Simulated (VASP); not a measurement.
Crystal: HfO2.

```
Hf O
1.0
    10.18835    0.00000    0.00000
     0.00000   10.30129    0.00000
    -0.87617    0.00000    5.20295
Hf O
16 32
Direct
  0.13844 0.23389 0.70085
  0.36583 0.47803 0.79011
  0.36939 0.27158 0.29177
  0.14093 0.02534 0.20767
  0.13936 0.72782 0.71139
  0.36400 0.98309 0.79035
  0.35961 0.76862 0.28462
  0.13789 0.51792 0.21601
  0.63624 0.23543 0.70950
  0.86109 0.47815 0.79058
  0.86124 0.26755 0.30770
  0.63057 0.00697 0.20698
  0.63833 0.73231 0.71702
  0.86127 0.97847 0.79175
  0.85748 0.77356 0.30250
  0.63875 0.52005 0.20594
  0.22631 0.36748 0.97580
  0.27428 0.11609 0.50999
  0.26961 0.12781 0.02012
  0.22274 0.37900 0.46845
  0.03387 0.16630 0.35195
  0.46250 0.41383 0.13847
  0.46384 0.32609 0.64299
  0.03850 0.07607 0.85231
  0.21666 0.86702 0.97135
  0.26778 0.62865 0.50316
  0.27489 0.62670 0.03398
  0.21620 0.88290 0.47303
  0.03357 0.66277 0.35111
  0.46135 0.91507 0.15643
  0.47304 0.82528 0.66531
  0.03790 0.58274 0.84857
  0.72342 0.37271 0.97703
  0.77542 0.12255 0.52876
  0.77424 0.12729 0.03613
  0.72608 0.37491 0.49620
  0.53723 0.16309 0.33735
  0.96699 0.41215 0.14573
  0.96073 0.33265 0.66214
  0.53248 0.07899 0.85132
  0.72093 0.86814 0.97554
  0.77270 0.61957 0.50946
  0.77738 0.62893 0.01269
  0.71498 0.87871 0.48695
  0.53130 0.66350 0.34194
  0.96838 0.91182 0.16122
  0.96463 0.83821 0.65399
  0.53327 0.57888 0.84104
```

Base run:

| Property | Result |
| --- | --- |
| Program | VASP 6.6.1 |
| Functional | r2SCAN |
| Potentials or basis | VASP PAW PBE potentials, release 64 (Hf_pv, O) |
| Cutoff | 660 eV |
| k mesh | 2 × 2 × 4 |
| Occupations | gaussian, width 0.01 eV |
| Spin | no spin polarisation |

Its results: band gap on the k mesh 4.25 eV; pressure 1.6 GPa; largest force 3.166 eV/Å.

**Question.** The run is repeated on the same cell with these changes: functional from r2SCAN to PBE; cutoff from 660 eV to 600 eV. What comes out?

**Answer.** Band gap on the k mesh 3.77 eV; pressure 7.4 GPa; largest force 3.159 eV/Å.

Caveats: spin-orbit coupling is left out, which moves the levels of the heavy elements; the PAW data sets were made with another functional, which shifts forces and pressure a little (at least some runs); the cell stands under pressure (at least some runs); forces of over 1 eV/Å act on the atoms, so gaps and moduli don't describe the material at rest (at least some runs).

A k mesh can miss the band edges.

Wall-clock times with 48 atoms in the input: PBE single point, 9.5 min on 4 MPI ranks of Intel Xeon 6975P-C (Granite Rapids); r2SCAN single point, 81 min on 4 MPI ranks of AMD EPYC 9R14 (Zen 4). Launch command: `mpirun -np 4 vasp_std > vasp.out`. This isn't a like-for-like benchmark. The hosts were shared, so the times are rough.
